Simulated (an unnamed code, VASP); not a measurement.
Zr2Si3: VASP beside the unnamed code

Contents of INCAR:

```
SYSTEM = Zr2Si3
  PREC = Accurate
  ENCUT = 520
  EDIFF = 1E-7
  ISMEAR = 0
  SIGMA = 0.1
  LREAL = .FALSE.
  LASPH = .TRUE.
  NELM = 80
  ALGO = Normal
  ISIF = 2
  LWAVE = .FALSE.
  LCHARG = .TRUE.
  GGA = PE
  LELF = .TRUE.
  LVHAR = .TRUE.
  NBANDS = 26
```

Contents of KPOINTS:

```
regular mesh
0
G
  6 6 4
  0 0 0
```

The input POSCAR:

```
Zr2Si3
1.0
    3.8257652589      0.0000000000      0.0000000000
   -1.9128826294      3.3132099031      0.0000000000
    0.0000000000      0.0000000000      5.9522692987
Zr Si
2 3
Direct
    0.3333333333      0.6666666667      0.2450000000
    0.6666666667      0.3333333333      0.7550000000
    0.0000000000      0.0000000000      0.0000000000
    0.3333333333      0.6666666667      0.6450000000
    0.6666666667      0.3333333333      0.3550000000
```

Input for the unnamed code:

```yaml
crystal:
  lattice:
    - [3.8257652589, 0.0, 0.0]
    - [-1.9128826294, 3.3132099031, 0.0]
    - [0.0, 0.0, 5.9522692987]
  atoms:
    - { symbol: Zr, position: [0.3333333333, 0.6666666667, 0.245] }
    - { symbol: Zr, position: [0.6666666667, 0.3333333333, 0.755] }
    - { symbol: Si, position: [0.0, 0.0, 0.0] }
    - { symbol: Si, position: [0.3333333333, 0.6666666667, 0.645] }
    - { symbol: Si, position: [0.6666666667, 0.3333333333, 0.355] }
basis:
  ecutwfc: 420
kpoints:
  mp_grid: { grid: [6, 6, 4] }
hamiltonian:
  xc: pbe
scf:
  occupations: { method: gaussian, width: 0.1 }
  lower_state_search: "off"
output:
  forces: true
  stress: true
  eigenvalues: true
```

Alike in both runs: task single point; functional PBE; k mesh 6 × 6 × 4; occupations gaussian, width 0.1 eV; no spin polarisation.

```csv
,VASP,unnamed code
version,VASP 6.6.1,unnamed code
potentials or method,"VASP PAW PBE potentials, release 64 (Zr_sv, Si)","scalar-relativistic, plane waves, PAW"
plane-wave cutoff (eV),520,420
valence electrons in the cell,36,36
```

```csv
,VASP,unnamed code,unnamed code less VASP
gap on the k mesh at the Fermi level (eV),none,none,-
rms of the force components (eV/Å),2.070,2.064,-0.0060
```

Atom by atom the forces differ by 0.006 eV/Å (rms over components). A gap of «none» marks a metal or a gap that the smearing closes.

Run times:

- unnamed code: 2.5 s of wall time on 1 thread of an Intel Xeon Platinum 8375C (Ice Lake), started by `dft run input.yaml --threads 1 --pin off --max-ram 2560MiB --backend cpu --events-out ev --progress --plain --runs-dir out`.

Each time is that of a single run on a shared host, so it is rough. A run may also have computed things that aren't shown. The unnamed code was a development build. These times show the scale of the cost.
